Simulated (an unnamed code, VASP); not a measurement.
Al in VASP and in the unnamed code

Contents of POSCAR:

```
Al
1.0
    2.8080863913      0.0000000000      0.0000000000
   -1.4040431956      2.4318741509      0.0000000000
    0.0000000000      0.0000000000      4.5718536054
Al
2
Direct
    0.6666666667      0.3333333333      0.7500000000
    0.3333333333      0.6666666667      0.2500000000
```

The input INCAR.step1:

```
SYSTEM = Al
PREC     = Accurate       ! precision mode
ENCUT    = 520            ! plane-wave cutoff, eV
ISMEAR   = 0              ! smearing method
SIGMA    = 0.15           ! smearing width, eV
LREAL    = .FALSE.        ! projectors in reciprocal space
LASPH    = .TRUE.         ! aspherical terms in the spheres
NELM     = 60             ! most SCF steps
NBANDS   = 10             ! bands
GGA      = PE             ! functional
ALGO     = Normal         ! electronic algorithm
EDIFF    = 1E-4           ! SCF threshold, eV
LWAVE    = .TRUE.         ! write WAVECAR
LCHARG   = .FALSE.        ! write CHGCAR
```

Contents of INCAR.step2:

```
SYSTEM = Al
PREC     = Accurate       ! precision mode
ENCUT    = 520            ! plane-wave cutoff, eV
EDIFF    = 1E-6           ! SCF threshold, eV
ISMEAR   = 0              ! smearing method
SIGMA    = 0.15           ! smearing width, eV
LREAL    = .FALSE.        ! projectors in reciprocal space
LASPH    = .TRUE.         ! aspherical terms in the spheres
NELM     = 60             ! most SCF steps
ALGO     = Normal         ! electronic algorithm
ISIF     = 2              ! what is computed and relaxed
LWAVE    = .FALSE.        ! write WAVECAR
LCHARG   = .FALSE.        ! write CHGCAR
METAGGA  = R2SCAN         ! meta-GGA
LMIXTAU  = .TRUE.       
NBANDS   = 10             ! bands
ISTART   = 1
```

KPOINTS

```
Automatic mesh
0
G
  24 24 14
  0 0 0
```

Input for the unnamed code:

```yaml
crystal:
  lattice:
    - [2.8080863913, 0.0, 0.0]
    - [-1.4040431956, 2.4318741509, 0.0]
    - [0.0, 0.0, 4.5718536054]
  atoms:
    - { symbol: Al, position: [0.6666666667, 0.3333333333, 0.75] }
    - { symbol: Al, position: [0.3333333333, 0.6666666667, 0.25] }
basis:
  ecutwfc: 500
kpoints:
  mp_grid: { grid: [24, 24, 14] }
hamiltonian:
  xc: r2scan
scf:
  occupations: { method: gaussian, width: 0.15 }
output:
  forces: true
  stress: true
  eigenvalues: true
```

Change from the starting cell: strain +0.000 along x and y, -0.025 along z, atoms carried along.

Alike in both runs: task single point; functional r2SCAN; k mesh 24 × 24 × 14; occupations gaussian, width 0.15 eV; no spin polarisation.

|  | VASP | unnamed code |
| --- | --- | --- |
| version | VASP 6.6.1 | unnamed code |
| potentials or method | VASP PAW PBE potentials, release 64 (Al) | scalar-relativistic, plane waves, PAW |
| plane-wave cutoff (eV) | 520 | 500 |
| valence electrons in the cell | 6 | 6 |

The unnamed code gave:

| Quantity | Value |
| --- | --- |
| gap on the k mesh at the Fermi level (eV) | none |
| pressure (GPa) | 2.4 |
| traceless stress, the component that is largest in VASP (GPa) | 0.91 |

Q: Estimate VASP's values.

A: gap on the k mesh at the Fermi level (eV): none; pressure (GPa): 2.0; traceless stress, the component that is largest in VASP (GPa): 0.90.

VASP's potentials were made for PBE, not for r2SCAN. A gap of «none» marks a metal or a gap that the smearing closes.

Cost of the runs:

|  | VASP | unnamed code |
| --- | --- | --- |
| wall time | not given | 16 s |
| run on | 1 core | 2 threads |
| processor | virtual AMD Turin | Intel Xeon at 2.5 GHz (Skylake/Cascade Lake) |
| launch command | `mpirun -np 1 vasp_std > vasp.out` | `dft run input.yaml --threads 2 --pin off --max-ram 5120MiB --backend cpu --events-out ev --progress --plain --runs-dir out` |

Each time is that of a single run on a host shared with other jobs, which can slow it. A time includes anything else that the run computed. The unnamed code was a development build. These times show the scale of the cost.
